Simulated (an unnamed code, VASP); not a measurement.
# One calculation of SiRu, two programs

```xyz
2
Lattice="2.9545 0.0000 0.0000 0.0000 2.9545 0.0000 0.0000 0.0000 2.9545" Properties=species:S:1:pos:R:3 pbc="T T T"
Ru    0.0000    0.0000    0.0000
Si    1.4772    1.4772    1.4772
```

Change from the starting cell: volume scaled by 1.04.

Alike in both runs: task single point; functional PBEsol; k mesh 9 × 9 × 9; occupations fermi-dirac, width 0.05 eV; no spin polarisation.

|  | VASP | unnamed code |
| --- | --- | --- |
| version | VASP 6.6.1 | unnamed code |
| potentials or method | VASP PAW PBE potentials, release 64 (Ru_pv, Si), cutoff 500 eV | all-electron LAPW, scalar-relativistic |

VASP gave:

```
gap on the k mesh at the Fermi level (eV) : none
pressure (GPa)                            : -11.1
```

Problem. Which values does the unnamed code return?

Solution. gap on the k mesh at the Fermi level (eV): none; pressure (GPa): -11.2.

VASP's potentials were made for PBE, not for PBEsol. A gap of «none» marks a metal or a gap that the smearing closes. The unnamed code ran all-electron here, and VASP with PAW potentials.

Cost of the runs:

|  | VASP | unnamed code |
| --- | --- | --- |
| wall time | not given | 17 s |
| run on | 1 core | 1 thread |
| processor | AMD EPYC 7R43 (Zen 3) | Intel Xeon at 2.5 GHz (Skylake/Cascade Lake) |
| launch command | `mpirun -np 1 vasp_std > vasp.out` | `dft run input.yaml --threads 1 --pin off --max-ram 3072MiB --backend cpu --events-out ev --progress --plain --runs-dir out` |

Each run was timed once on a shared host, so it is rough. A run may also have computed things that aren't shown. The unnamed code was a development build.
